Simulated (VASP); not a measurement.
# MoS (Fm-3m) in VASP: single point with PBEsol

Aim: the single point of MoS with PBEsol.

Program: VASP 6.6.1. These are calculated values, not measurements. Logs are shortened: lines on timing, memory, paths and dates and some standing lists are left out, and cuts for length are marked.

## 1. The cell of the first run

The structure is cubic, space group Fm-3m (No. 225). Conventional cell: a = 5.326 Å, b = 5.326 Å, c = 5.326 Å, α = 90.00°, β = 90.00°, γ = 90.00°. Within 3.5 Å of S (site symmetry m-3m) lie 6 Mo at 2.66 Å. Mo (site symmetry m-3m) has 6 S at 2.66 Å within 3.5 Å.

## 2. Single point, PBEsol

File POSCAR:

```
MoS
1.0
    0.0000000000      2.6629582900      2.6629582900
    2.6629582900      0.0000000000      2.6629582900
    2.6629582900      2.6629582900      0.0000000000
S Mo
1 1
Direct
    0.5000000000      0.5000000000      0.5000000000
    0.0000000000      0.0000000000      0.0000000000
```

File INCAR.step1:

```
SYSTEM = MoS
ALGO = Normal
EDIFF = 1E-6
ENCUT = 400
GGA = PS
GGA_COMPAT = .False.
ISIF = 2
ISMEAR = -1
LASPH = .True.
LCHARG = .True.
LMAXMIX = 4
LORBIT = 11
LREAL = .False.
LWAVE = .False.
NBANDS = 17
NEDOS = 2001
NELM = 120
PREC = Accurate
SIGMA = 0.0783
```

File KPOINTS.step1:

```
k-points
0
Gamma
  11 11 11
  0 0 0
```

File INCAR.step2:

```
SYSTEM = MoS
ALGO = Normal
EDIFF = 1E-6
ENCUT = 400
GGA = PS
GGA_COMPAT = .False.
ICHARG = 11
ISIF = 2
ISMEAR = -5
LASPH = .True.
LCHARG = .False.
LMAXMIX = 4
LORBIT = 11
LREAL = .False.
LWAVE = .False.
NBANDS = 17
NEDOS = 1001
NELM = 120
PREC = Accurate
SIGMA = 0.0783
```

File KPOINTS.step2:

```
k-points
0
Gamma
  17 17 17
  0 0 0
```

Potentials or basis: VASP PAW PBE potentials, release 64 (S, Mo_sv).

Command:

```bash
> cat potpaw_PBE.64/S/POTCAR potpaw_PBE.64/Mo_sv/POTCAR > POTCAR
> cp INCAR.step1 INCAR
> cp KPOINTS.step1 KPOINTS
> mpirun -np 1 vasp_std > vasp.out
> cp INCAR.step2 INCAR
> cp KPOINTS.step2 KPOINTS
> mpirun -np 1 vasp_std > vasp.out
```

OUTCAR:

```text
SYSTEM = MoS
   EDIFF = 1E-6
   ENCUT = 400
   GGA = PS
   ICHARG = 11
   ISIF = 2
   ISMEAR = -5
   LASPH = .True.
   LORBIT = 11
   LREAL = .False.
   NELM = 120
   PREC = Accurate

 ion  position               nearest neighbor table
   1  0.500  0.500  0.500-   2 2.66   2 2.66   2 2.66   2 2.66   2 2.66   2 2.66
   2  0.000  0.000  0.000-   1 2.66   1 2.66   1 2.66   1 2.66   1 2.66   1 2.66

  LATTYP: Found a face centered cubic cell.
 ALAT       =     5.3259165800

  Lattice vectors:

 A1 = (   0.0000000000,   2.6629582900,   2.6629582900)
 A2 = (   2.6629582900,   0.0000000000,   2.6629582900)
 A3 = (   2.6629582900,   2.6629582900,   0.0000000000)

Analysis of symmetry for initial positions (statically):
=====================================================================
 Subroutine PRICEL returns:
 Original cell was already a primitive cell.

 Routine SETGRP: Setting up the symmetry group for a
 face centered cubic supercell.

 Subroutine GETGRP returns: Found 48 space group operations
 (whereof 48 operations were pure point group operations)
 out of a pool of 48 trial point group operations.

The static configuration has the point symmetry O_h .

Analysis of symmetry for dynamics (positions and initial velocities):
=====================================================================
 Subroutine PRICEL returns:
 Original cell was already a primitive cell.

 Routine SETGRP: Setting up the symmetry group for a
 face centered cubic supercell.

 Subroutine GETGRP returns: Found 48 space group operations
 (whereof 48 operations were pure point group operations)
 out of a pool of 48 trial point group operations.

The dynamic configuration has the point symmetry O_h .

 Subroutine INISYM returns: Found 48 space group operations
 (whereof 48 operations are pure point group operations),
 and found     1 'primitive' translations

----------------------------------------------------------------------------------------

                                     Primitive cell

  volume of cell :      37.7679

  direct lattice vectors                    reciprocal lattice vectors
     0.000000000  2.662958290  2.662958290    -0.187761108  0.187761108  0.187761108
     2.662958290  0.000000000  2.662958290     0.187761108 -0.187761108  0.187761108
     2.662958290  2.662958290  0.000000000     0.187761108  0.187761108 -0.187761108

  length of vectors
     3.765991730  3.765991730  3.765991730     0.325211779  0.325211779  0.325211779

  position of ions in fractional coordinates (direct lattice)
     0.500000000  0.500000000  0.500000000
     0.000000000  0.000000000  0.000000000

  ion indices of the primitive-cell ions
   primitive index   ion index
                 1           1
                 2           2

----------------------------------------------------------------------------------------

 KPOINTS: k-points

Automatic generation of k-mesh.
 Grid dimensions read from file:
 generate k-points for:   17   17   17

 Generating k-lattice:

  Cartesian coordinates                     Fractional coordinates (reciprocal lattice)
    -0.011044771  0.011044771  0.011044771     0.058823529  0.000000000  0.000000000
     0.011044771 -0.011044771  0.011044771     0.000000000  0.058823529  0.000000000
     0.011044771  0.011044771 -0.011044771     0.000000000  0.000000000  0.058823529

  Length of vectors
     0.019130105  0.019130105  0.019130105

  Shift w.r.t. Gamma in fractional coordinates (k-lattice)
     0.000000000  0.000000000  0.000000000

 TETIRR: Found    693 inequivalent tetrahedra from    29478

 Subroutine IBZKPT returns following result:
 ===========================================

 Found    165 irreducible k-points:

 Following reciprocal coordinates:
            Coordinates               Weight
  0.000000  0.000000  0.000000      1.000000
  0.058824  0.000000  0.000000      8.000000
  0.117647  0.000000  0.000000      8.000000
  0.176471  0.000000  0.000000      8.000000
  0.235294  0.000000  0.000000      8.000000
  0.294118  0.000000  0.000000      8.000000
[... 16 lines left out ...]
 -0.176471  0.058824  0.000000     24.000000
 -0.117647  0.058824  0.000000     24.000000
 [... further k-points ...]
   k-points           NKPTS =    165   k-points in BZ     NKDIM =    165   number of bands    NBANDS=     17
   number of dos      NEDOS =   1001   number of ions     NIONS =      2
   total plane-waves  NPLWV =  21952
   dimension x,y,z NGX =    28 NGY =   28 NGZ =   28
   dimension x,y,z NGXF=    56 NGYF=   56 NGZF=   56
   ions per type =               1   1
   NGX,Y,Z   is equivalent  to a cutoff of  12.36, 12.36, 12.36 a.u.
   NGXF,Y,Z  is equivalent  to a cutoff of  24.72, 24.72, 24.72 a.u.
 SYSTEM =  MoS
   PREC   = accura    normal or accurate (medium, high low for compatibility)
   ISTART =      0    job   : 0-new  1-cont  2-samecut
   ICHARG =     11    charge: 1-file 2-atom 10-const
   ISPIN  =      1    spin polarized calculation?
   LNONCOLLINEAR =      F non collinear calculations
   LSORBIT =      F    spin-orbit coupling
   LASPH  =      T    aspherical Exc in radial PAW
   ENCUT  =  400.0 eV  29.40 Ry    5.42 a.u.   6.14  6.14  6.14*2*pi/ulx,y,z
   NELM   =    120;   NELMIN=  2; NELMDL=  0     # of ELM steps
   EDIFF  = 0.1E-05   stopping-criterion for ELM
   LREAL  =      F    real-space projection
   EDIFFG = 0.1E-04   stopping-criterion for IOM
   NSW    =      0    number of steps for IOM
   IBRION =     -1    ionic relax: 0-MD 1-quasi-New 2-CG
   NFREE  =      0    steps in history (QN), initial steepest desc. (CG)
   ISIF   =      2    stress and relaxation
   ISYM   =      2    0-nonsym 1-usesym 2-fastsym
   POTIM  = 0.5000    time-step for ionic-motion
   TEBEG  =    0.0;   TEEND  =   0.0 temperature during run
   PSTRESS=    0.0 pullay stress
   NELECT =      20.0000    total number of electrons
   NUPDOWN=      -1.0000    fix difference up-down
   EMIN   =  10.00;   EMAX   =-10.00  energy-range for DOS
   EFERMI =   0.00;   METHOD = LEGACY
   ISMEAR =    -5;   SIGMA  =   0.08  broadening in eV -4-tet -1-fermi 0-gaus
   EFERMI_NEDOS =   21; number of points for ismear=-14 and -15
   IALGO  =     38    algorithm
   IMIX   =      4    mixing-type and parameters
     AMIX     =   0.40;   BMIX     =  1.00
     AMIX_MAG =   1.60;   BMIX_MAG =  1.00
  volume/ion in A,a.u.               =      18.88       127.44
  Fermi-wavevector in a.u.,A,eV,Ry     =   1.324475  2.502895 23.867807  1.754234
  Thomas-Fermi vector in A             =   2.454007
   LORBIT       =     11    0 simple, 1 ext, 2 COOP (PROOUT), +10 PAW based schemes
   GGA     = PS    functional components
   LHFCALC =     F    Hartree Fock is set to
   AEXX    =    0.0000 exact exchange contribution
   IVDW    =     0    specifies the selected vdW correction
   LEPSILON=     F    determine dielectric tensor
   LRPA    =     F    only Hartree local field effects (RPA)
 non-spin polarized calculation
 Fermi weights with tetrahedron method with Bloechl corrections
  energy-cutoff  :      400.00
  volume of cell :       37.77
 maximum number of plane-waves:       701
 NGX is ok and might be reduce to    28

 number of electron      19.9999998 magnetization

 Free energy of the ion-electron system (eV)
  ---------------------------------------------------
  ext. energy  EPLUGINS =         0.00000000
  ---------------------------------------------------
  free energy    TOTEN  =       -15.07077741 eV

  energy without entropy =      -15.07077741  energy(sigma->0) =      -15.07077741

 E-fermi :   8.4098     XC(G=0): -11.3478

 val. band max:        8.4345943325   @ k =  -0.4706   0.2353   0.1176
 cond. band min:       8.3856536031   @ k =  -0.1765   0.1176   0.0000
 fundamental gap:     -0.0489407293
 Fermi energy:         8.4097735338

 k-point     1 :       0.0000    0.0000    0.0000
  band No.  band energies     occupation
      1     -52.9666      2.00000
      2     -27.0375      2.00000
      3     -27.0375      2.00000
      4     -27.0375      2.00000
      5      -6.5114      2.00000
      6       5.7267      2.00000
[... 9 lines left out ...]
     16      19.4406      0.00000
     17      19.4406      0.00000

 k-point     2 :       0.0588    0.0000    0.0000
  band No.  band energies     occupation
      1     -52.9664      2.00000
      2     -27.0400      2.00000
      3     -27.0377      2.00000
      4     -27.0377      2.00000
      5      -6.4773      2.00000
      6       5.3887      2.00000
[... 9 lines left out ...]
     16      19.3237      0.00000
     17      19.3328      0.00000

 k-point     3 :       0.1176    0.0000    0.0000
  band No.  band energies     occupation
      1     -52.9659      2.00000
      2     -27.0480      2.00000
      3     -27.0385      2.00000
      4     -27.0385      2.00000
      5      -6.3777      2.00000
      6       4.7038      2.00000
[... 9 lines left out ...]
     16      18.9682      0.00000
     17      19.0711      0.00000

 k-point     4 :       0.1765    0.0000    0.0000
  band No.  band energies     occupation
      1     -52.9652      2.00000
      2     -27.0598      2.00000
      3     -27.0399      2.00000
      4     -27.0399      2.00000
      5      -6.2203      2.00000
      6       3.9341      2.00000
[... 9 lines left out ...]
     16      18.3112      0.00000
     17      18.3112      0.00000
[... 343 lines left out ...]
      1     -52.9638      2.00000
      2     -27.0794      2.00000
      3     -27.0452      2.00000
      4     -27.0410      2.00000
      5      -5.9275      2.00000
      6       2.8863      2.00000
[... 9 lines left out ...]
     16      16.8600      0.00000
     17      17.2389      0.00000

 k-point    23 :      -0.1765    0.0588    0.0000
  band No.  band energies     occupation
      1     -52.9648      2.00000
      2     -27.0651      2.00000
      3     -27.0432      2.00000
      4     -27.0394      2.00000
      5      -6.1342      2.00000
      6       3.5631      2.00000
[... 9 lines left out ...]
     16      17.5268      0.00000
     17      18.2578      0.00000

 k-point    24 :      -0.1176    0.0588    0.0000
  band No.  band energies     occupation
      1     -52.9656      2.00000
      2     -27.0526      2.00000
      3     -27.0412      2.00000
      4     -27.0382      2.00000
      5      -6.3042      2.00000
      6       4.2552      2.00000
[... 9 lines left out ...]
     16      18.1533      0.00000
     17      19.1592      0.00000

 [... further k-points ...]

------------------------ aborting loop because EDIFF is reached ----------------------------------------

  FORCE on cell =-STRESS in cart. coord.  units (eV):
  Direction    XX          YY          ZZ          XY          YZ          ZX
  --------------------------------------------------------------------------------------
  -------------------------------------------------------------------------------------
  Total       -6.4969753     -6.4969753     -6.4969753      0.0000000     -0.0000000     -0.0000000
  in kB     -275.6123740   -275.6123740   -275.6123740      0.0000000     -0.0000000     -0.0000000
  external PRESSURE =    -275.6123740 kB  Pullay stress =       0.0000000 kB

 VOLUME and BASIS-vectors are now :
 -----------------------------------------------------------------------------
  energy-cutoff  :      400.00
  volume of cell :       37.77
      direct lattice vectors                 reciprocal lattice vectors
     0.000000000  2.662958290  2.662958290    -0.187761108  0.187761108  0.187761108
     2.662958290  0.000000000  2.662958290     0.187761108 -0.187761108  0.187761108
     2.662958290  2.662958290  0.000000000     0.187761108  0.187761108 -0.187761108

 POSITION                                       TOTAL-FORCE (eV/Angst)
 -----------------------------------------------------------------------------------
      2.66296      2.66296      2.66296         0.000000     -0.000000      0.000000
      0.00000      0.00000      0.00000        -0.000000      0.000000     -0.000000
 -----------------------------------------------------------------------------------
    total drift:                               -0.000000      0.000000      0.000000

  FREE ENERGIE OF THE ION-ELECTRON SYSTEM (eV)
  ---------------------------------------------------
  free  energy   TOTEN  =       -15.0707774147 eV

  energy  without entropy=      -15.0707774147  energy(sigma->0) =      -15.07077741

 total charge

# of ion       s       p       d       tot
------------------------------------------
    1        1.308   2.281   0.000   3.589
    2        2.176   6.061   3.857  12.093
--------------------------------------------------
tot          3.484   8.342   3.857  15.682
```

It took 90 s on 1 thread of Intel Xeon 8481C, shared host; peak memory 0.2 GiB.

What came out:

```
Valence electrons inside the program's atomic spheres : S 3.59; Mo 12.09
```

Caveat: the PAW data sets were made with another functional, which shifts forces and pressure a little.
